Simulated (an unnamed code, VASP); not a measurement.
**Two plane-wave programs on SiF4**

```
F Si
1.0
    15.00000    0.00000    0.00000
     0.00000   15.50000    0.00000
     0.00000    0.00000   16.00000
F Si
4 1
Direct
  0.50096 0.49841 0.40196
  0.59829 0.49996 0.53353
  0.45089 0.58345 0.53100
  0.44986 0.41818 0.53351
  0.50000 0.50000 0.50000
```

Alike in both runs: functional PBEsol; k mesh 1 × 1 × 1; occupations gaussian, width 0.005 eV; no spin polarisation.

The unnamed code relaxed the structure, and its values are those at the end. VASP's run is a single point on that final structure, the one shown.

|  | VASP | unnamed code |
| --- | --- | --- |
| version | VASP 6.6.1 | unnamed code |
| potentials or method | VASP PAW PBE potentials, release 64 (F, Si) | scalar-relativistic, plane waves, PAW |
| plane-wave cutoff (eV) | 520 | 420 |
| valence electrons in the cell | 32 | 32 |

```csv
,VASP,unnamed code,unnamed code less VASP
gap on the k mesh at the Fermi level (eV),9.37,9.38,+0.011
rms of the force components (eV/Å),0.159,0.000,-0.1583
```

VASP's potentials were made for PBE, not for PBEsol. One of these differences is far larger than is usual between the two programs; its cause wasn't traced.
